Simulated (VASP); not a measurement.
Input of a VASP 6.6.1 run:

File INCAR:

```
PREC = Accurate ; ENCUT = 520
EDIFF = 1E-6 ; ISMEAR = 0
SIGMA = 0.05 ; LREAL = False
LASPH = True ; NELM = 100
ALGO = Normal ; ISIF = 2
LWAVE = False ; LCHARG = False
GGA = CA ; NBANDS = 17
```

File KPOINTS:

```
regular mesh
0
Gamma
  10 10 6
```

The input POSCAR:

```
LiHF2
1.0
    2.4860430577     -1.4422541094     -0.2374651971
    2.4860430577      1.4422541094     -0.2374651971
   -2.8576321075      0.0000000000      4.6222088918
Li H F
1 1 2
Direct
    0.0000000000      0.0000000000      0.0000000000
    0.0000000000      0.0000000000      0.5000000000
    0.1772074550      0.1772074550      0.7624074440
    0.8227925450      0.8227925450      0.2375925560
```

Potentials or basis: VASP PAW LDA potentials, release 64 (Li_sv, H, F).

Run with:

```sh
$ cat potpaw_LDA.64/Li_sv/POTCAR potpaw_LDA.64/H/POTCAR potpaw_LDA.64/F/POTCAR > POTCAR
$ mpirun -np 1 vasp_std > vasp.out
```

Task: What does it give for the largest force?

Result: 0.096 eV/Å.

Task: Estimate the band gap on the k mesh.

Result: 8.22 eV, indirect (least direct gap 8.44 eV).

Forces in eV/Å, atoms in the order of the input:
```
Li   0.000  0.000  0.000
H    0.000  0.000  0.000
F    0.011  0.000  0.095
F   -0.011  0.000 -0.095
```

 A k mesh can miss the band edges.

Run time: the LDA single point behind this (4 atoms in its input) took 51 s of wall time on one MPI rank of Intel Xeon Platinum 8375C (Ice Lake). The host was shared, so the time is rough.
